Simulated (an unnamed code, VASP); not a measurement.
# One calculation of GaN, two programs

Contents of INCAR:

```
  ALGO = Normal
  DIPOL = 0.5 0.5 0.647
  EDIFF = 1E-6
  ENCUT = 520
  GGA = PS
  GGA_COMPAT = F
  IDIPOL = 3
  ISIF = 2
  ISMEAR = 0
  IVDW = 12
  LASPH = T
  LCHARG = F
  LDIPOL = T
  LREAL = F
  LWAVE = F
  NBANDS = 16
  NELM = 120
  NELMDL = -8
  PREC = Accurate
  SIGMA = 0.04
```

KPOINTS

```
k-points
0
Gamma
  12 12 1
```

File POSCAR:

```
GaN
1.0
    3.1800181593      0.0000000000      0.0000000000
   -1.5900090797      2.7539765105      0.0000000000
    0.0000000000      0.0000000000     21.4000000000
Ga N
1 1
Direct
    0.3333333333      0.6666666667      0.6460413581
    0.0000000000      0.0000000000      0.6473504369
```

Input for the unnamed code:

```yaml
crystal:
  lattice:
    - [3.1800181593, 0.0, 0.0]
    - [-1.5900090797, 2.7539765105, 0.0]
    - [0.0, 0.0, 21.4]
  atoms:
    - { symbol: Ga, position: [0.3333333333, 0.6666666667, 0.6460413581] }
    - { symbol: "N", position: [0.0, 0.0, 0.6473504369] }
basis:
  ecutwfc: 420
kpoints:
  mp_grid: { grid: [12, 12, 1] }
hamiltonian:
  xc: pbesol
  dispersion: d3bj
  pseudopotentials: { kind: paw, paw: { folder: soft_1 } }
scf:
  occupations: { method: gaussian, width: 0.04 }
  n_extra_bands: 6
  max_iter: 160
output:
  forces: true
  eigenvalues: true
  write_density: true
  write_potential: true
  elf: true
  volumetric_format: npy
efield:
  axis: 3
  dipole_correction: true
```

Alike in both runs: task single point; functional PBEsol; dispersion D3(BJ); k mesh 12 × 12 × 1; occupations gaussian, width 0.04 eV; no spin polarisation.

|  | VASP | unnamed code |
| --- | --- | --- |
| version | VASP 6.6.1 | unnamed code |
| potentials or method | VASP PAW PBE potentials, release 64 (Ga_d, N), cutoff 520 eV | scalar-relativistic, plane waves, PAW |
| valence electrons in the cell | 18 | 18 |

```csv
,VASP,unnamed code,unnamed code less VASP
gap on the k mesh at the Fermi level (eV),2.35,2.34,-0.005
least direct gap on the mesh (eV),2.59,2.58,-0.012
rms of the force components (eV/Å),0.061,0.060,-0.0019
```

VASP's potentials were made for PBE, not for PBEsol, and the unnamed code warns of the same on its side. Atom by atom the forces differ by 0.002 eV/Å (rms over components). The unnamed code's warnings: xc potential rough in thin density.

Cost of the runs:

- unnamed code: 2.5 s of wall time on 2 threads of an Intel Xeon Platinum 8488C (Sapphire Rapids), started by `dft run input.yaml --threads 2 --pin off --max-ram 5120MiB --backend cpu --events-out ev --progress --plain --runs-dir out`.

Each time is that of a single run on a shared host, so it is rough. A run may also have computed things that aren't shown. The unnamed code was a development build. These times show the scale of the cost.
